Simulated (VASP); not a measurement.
Here is a VASP 6.6.1 calculation.

The input INCAR:

```
SYSTEM = ZrO2
  ALGO = Normal
  EDIFF = 1E-6
  ENCUT = 600
  GGA = PE
  GGA_COMPAT = .False.
  ISIF = 2
  ISMEAR = 0
  LASPH = .True.
  LCHARG = .True.
  LELF = .True.
  LREAL = .False.
  LVHAR = .True.
  LWAVE = .False.
  NBANDS = 19
  NELM = 120
  PREC = Accurate
  SIGMA = 0.05
```

File KPOINTS:

```
k-points
0
Gamma
  8 8 8
  0 0 0
```

Contents of POSCAR:

```
ZrO2
1.0
    0.0000000000      2.6745965207      2.5085040768
    2.6745965207      0.0000000000      2.5085040768
    2.6745965207      2.6745965207      0.0000000000
Zr O
1 2
Direct
    0.0000000000      0.0000000000      0.0000000000
    0.2500000000      0.2500000000      0.2500000000
    0.7500000000      0.7500000000      0.7500000000
```

Potentials or basis: VASP PAW PBE potentials, release 64 (Zr_sv, O).

Launch:

```bash
$ cat potpaw_PBE.64/Zr_sv/POTCAR potpaw_PBE.64/O/POTCAR > POTCAR
$ mpirun -np 1 vasp_std > vasp.out
```

Question: Predict the band gap on the k mesh.

Answer: 2.38 eV, indirect (least direct gap 2.80 eV).

Question: What does it give for the pressure?

Answer: -14.0 GPa.

Stress tensor (GPa, compression positive):
```
-22.25   0.00   0.00
  0.00 -22.25   0.00
  0.00   0.00   2.54
```

 A k mesh can miss the band edges.

Run time: the PBE single point behind this (3 atoms in its input) took 49 s (wall time) on one MPI rank of Intel Xeon Platinum 8488C (Sapphire Rapids). The host was shared with other jobs.
